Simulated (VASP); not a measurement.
# Ti16Si32H (a cell with a defect) in VASP: further runs, part 3 of 3

VASP 6.6.1.

## (6) Single point, PBE

Input file INCAR:

```
  PREC = Accurate
  ENCUT = 520
  EDIFF = 1E-6
  ISMEAR = 1
  SIGMA = 0.1
  LREAL = Auto
  LASPH = T
  NELM = 60
  ALGO = Normal
  ISIF = 2
  LWAVE = F
  LCHARG = F
  GGA = PE
  NBANDS = 190
```

Input file KPOINTS:

```
Automatic mesh
0
Gamma
  1 1 1
```

Input file POSCAR:

```
Ti16Si32H
1.0
    4.8081252100      8.2721766700      0.0000000000
    4.8081252100     -8.2721766700      0.0000000000
   -4.8081252100      0.0000000000     -8.5559772500
Ti Si H
16 32 1
Direct
    0.2466098619      0.2509077634     -0.0028944677
    0.3734878346      0.1251878911      0.2486959628
    0.2471814491      0.2466987466      0.4972752820
    0.3734403926      0.1253339895      0.7487422901
    0.2463759033      0.7498548746     -0.0029825933
    0.3755068012      0.6256053040      0.2527430750
    0.2428395515      0.7481440399      0.4977645306
    0.3750247257      0.6273920388      0.7506778960
    0.7460144847      0.2492052211     -0.0038528620
    0.8730731939      0.1242757193      0.2489536774
    0.7493497691      0.2503623605      0.4972295830
    0.8760115503      0.1277618155      0.7512017403
    0.7461522907      0.7502472226     -0.0031789472
    0.8732212323      0.6245968276      0.2485723066
    0.7460335386      0.7486792752      0.4972932811
    0.8745964539      0.6261729637      0.7499695023
    0.4089266057      0.0864249104     -0.0025585622
    0.0866673983      0.4160897631     -0.0011263471
    0.0330063233      0.4586801381      0.2475457728
    0.2052953789      0.2864041398      0.2467531105
    0.4125153171      0.0849648902      0.4981303568
    0.0862775129      0.4136388723      0.4974775967
    0.0369607678      0.4624071939      0.7494458918
    0.2130838536      0.2916632924      0.7498840650
    0.4126657843      0.5872416013     -0.0007254577
    0.0849377514      0.9146566119     -0.0023949339
    0.0357352092      0.9600357053      0.2470216947
    0.2080731953      0.7885487088      0.2479076250
    0.4155982071      0.5648635152      0.5018899507
    0.0845725870      0.9134605899      0.4973764978
    0.0359883192      0.9613929987      0.7486575540
    0.2102224982      0.7902287276      0.7496601280
    0.9101224568      0.0859115784     -0.0017979244
    0.5837515765      0.4137625813     -0.0024598008
    0.5360588766      0.4600528839      0.2485898382
    0.7098888310      0.2892439224      0.2478717437
    0.9193892999      0.0895325072      0.5000548593
    0.5867643575      0.4106552077      0.4977578686
    0.5368722250      0.4605202532      0.7499103624
    0.7108544629      0.2901566057      0.7480243125
    0.9084836313      0.5860553145     -0.0028881563
    0.5858505875      0.9148632656     -0.0027613444
    0.5350249108      0.9632502910      0.2463643764
    0.7109656342      0.7896524208      0.2489160429
    0.9113061130      0.5862619188      0.4981614461
    0.6051880505      0.9308662979      0.4948349997
    0.5359704293      0.9612118307      0.7473003741
    0.7114338533      0.7919137592      0.7496503103
    0.3971640984      0.7188361451      0.4472241906
```

Potentials or basis: VASP PAW PBE potentials, release 64 (Ti_sv, Si, H).

Run with:

```bash
$ cat potpaw_PBE.64/Ti_sv/POTCAR potpaw_PBE.64/Si/POTCAR potpaw_PBE.64/H/POTCAR > POTCAR
$ mpirun -np 1 vasp_gam > vasp.out
```

Wall time 3.1 min (1 thread of AMD EPYC 9R45 (Zen 5), shared host); peak memory 0.78 GiB.

The run converged. Its results:

```
Free energy            : -328.9773 eV
Pressure               : -0.7 GPa
Largest force          : 0.039 eV/Å
Band gap on the k mesh : zero (an odd number of electrons rules out a gap without spin polarisation)
```

Forces on the atoms (eV/Å):
```
Ti  -0.010  0.006 -0.004
Ti   0.001 -0.013  0.011
Ti   0.006 -0.008  0.002
Ti  -0.005 -0.008  0.010
Ti  -0.006 -0.007 -0.004
Ti   0.015 -0.005 -0.011
Ti   0.007  0.007 -0.001
Ti  -0.007 -0.002 -0.002
Ti   0.003 -0.006  0.001
Ti  -0.038  0.005  0.007
Ti   0.001 -0.014 -0.010
Ti   0.014 -0.009 -0.007
Ti   0.002  0.009 -0.009
Ti  -0.005  0.004  0.012
Ti  -0.025 -0.003  0.000
Ti   0.002 -0.012  0.000
Si   0.002  0.010  0.000
Si   0.001  0.000 -0.005
Si   0.011  0.010  0.001
Si  -0.006 -0.008  0.006
Si   0.001  0.008 -0.005
Si   0.009  0.006 -0.007
Si   0.000 -0.003  0.005
Si   0.003  0.006  0.002
Si   0.005 -0.016 -0.006
Si   0.002 -0.002  0.000
Si  -0.005 -0.005  0.006
Si  -0.008 -0.003  0.006
Si   0.030 -0.010  0.008
Si  -0.001 -0.008 -0.008
Si   0.003 -0.004  0.005
Si   0.000  0.014 -0.005
Si   0.001  0.000 -0.004
Si   0.001  0.001 -0.002
Si   0.002 -0.001  0.006
Si   0.001  0.001 -0.003
Si   0.006  0.013  0.001
Si   0.008 -0.007  0.004
Si  -0.002 -0.006 -0.007
Si  -0.001  0.010  0.001
Si  -0.004  0.012 -0.002
Si   0.004 -0.008  0.002
Si   0.005  0.000  0.004
Si  -0.008  0.000  0.000
Si   0.012  0.008  0.004
Si  -0.027  0.014 -0.004
Si  -0.003  0.005  0.004
Si   0.010 -0.008  0.000
H   -0.008  0.030  0.000
```

Stress tensor (GPa, compression positive):
```
 0.61  0.11 -0.02
 0.11 -1.53 -0.14
-0.02 -0.14 -1.21
```

Levels at points of the mesh, in eV from the Fermi level:
| k point | band 157 | band 158 | band 159 | band 160 | band 161 | band 162 | band 163 | band 164 | band 165 | band 166 |
| --- | --- | --- | --- | --- | --- | --- | --- | --- | --- | --- |
| (0.00, 0.00, 0.00) | -0.36 | -0.15 | -0.11 | -0.05 | -0.01 | 0.53 | 0.57 | 0.68 | 0.74 | 0.74 |

Caveat: the k points lie up to 0.84 Å⁻¹ apart, too coarse for converged energies and pressures of a metal; an odd number of electrons without spin polarisation forces a metal; a magnetic or distorted state may lie lower.

## (7) Overview

```csv
cell,gap on the mesh (eV),pressure (GPa),largest force (eV/Å)
"as given, atomic positions A",none,-0.8,0.03
"as given, atomic positions B",none,-0.8,0.02
"as given, atomic positions C",none,-0.7,0.05
"as given, atomic positions D",none,-0.7,0.04
```

Alike in all rows: task single point; level PBE; potentials or basis VASP PAW PBE potentials, release 64 (Ti_sv, Si, H); no spin polarisation; k mesh 1 × 1 × 1; cutoff (eV) 520; smearing methfessel-paxton 0.1 eV.

Caveats: all runs use coarse meshes; an odd number of electrons without spin polarisation forces a metal; a magnetic or distorted state may lie lower.

Absolute energies hang on the potentials; compare differences alone.
